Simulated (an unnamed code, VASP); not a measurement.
# Two plane-wave programs on CsLa

File POSCAR:

```
CsLa
1.0
    0.0000000000      3.6319360000      3.6319360000
    3.6319360000      0.0000000000      3.6319360000
    3.6319360000      3.6319360000      0.0000000000
Cs La
1 1
Direct
    0.0000000000      0.0000000000      0.0000000000
    0.5000000000      0.5000000000      0.5000000000
```

File INCAR.step1:

```
SYSTEM = CsLa
PREC = Accurate
ENCUT = 550
ISMEAR = 1
SIGMA = 0.0993
LREAL = .False.
LASPH = .True.
NELM = 200
NBANDS = 17
GGA = PE
ALGO = Normal
EDIFF = 1E-5
LWAVE = .True.
LCHARG = .False.
GGA_COMPAT = .False.
LMAXMIX = 6
```

INCAR.step2

```
SYSTEM = CsLa
PREC = Accurate
ENCUT = 550
EDIFF = 1E-6
ISMEAR = 1
SIGMA = 0.0993
LREAL = .False.
LASPH = .True.
NELM = 200
ALGO = Normal
ISIF = 2
LWAVE = .False.
LCHARG = .True.
METAGGA = R2SCAN
LMIXTAU = .True.
LELF = .True.
LVHAR = .True.
NBANDS = 17
ISTART = 1
GGA_COMPAT = .False.
LMAXMIX = 6
```

The input KPOINTS:

```
regular mesh
0
Gamma
  8 8 8
  0 0 0
```

Input for the unnamed code:

```yaml
crystal:
  lattice:
    - [0.0, 3.631936, 3.631936]
    - [3.631936, 0.0, 3.631936]
    - [3.631936, 3.631936, 0.0]
  atoms:
    - { symbol: Cs, position: [0.0, 0.0, 0.0] }
    - { symbol: La, position: [0.5, 0.5, 0.5] }
  symmetry: { tolerance: 0.0003 }
kpoints:
  mp_grid: { grid: [8, 8, 8], shift: [0, 0, 0] }
  band_path:
    path:
      - [0.0, 0.0, 0.0]
      - [0.5, 0.0, 0.5]
      - [0.625, 0.25, 0.625]
      - [0.375, 0.375, 0.75]
      - [0.0, 0.0, 0.0]
      - [0.5, 0.5, 0.5]
      - [0.5, 0.25, 0.75]
      - [0.5, 0.0, 0.5]
    npoints: 8
magnetization:
  spin_polarized: false
scf:
  occupations: { method: cold, width: 0.0993 }
  lower_state_search: "off"
  max_iter: 200
hamiltonian:
  pseudopotentials: { kind: paw }
  xc: r2scan
basis:
  ecutwfc: 500
  fft_grid_basis: typed
output:
  forces: true
  stress: true
  eigenvalues: true
  bader: true
  populations: true
  elf: true
  write_potential: true
  volumetric_format: npy
  dos:
    e_range: [-12, 8]
    de: 0.05
    projected: { site_lists: { Cs: [Cs], La: [La] } }
checkpoint:
  read: saved_state
```

Alike in both runs: task single point; functional r2SCAN; k mesh 8 × 8 × 8; no spin polarisation.

```csv
,VASP,unnamed code
version,VASP 6.6.1,unnamed code
potentials or method,"VASP PAW PBE potentials, release 64 (Cs_sv, La)",PAW plane waves
plane-wave cutoff (eV),550,500
occupations,"methfessel-paxton of order 1, width 0.0993 eV","cold, width 0.0993 eV"
valence electrons in the cell,20,20
```

|  | VASP | unnamed code | unnamed code less VASP |
| --- | --- | --- | --- |
| pressure (GPa) | 0.3 | 0.2 | -0.15 |

VASP's potentials were made for PBE, not for r2SCAN.

Spin-orbit coupling is off throughout.
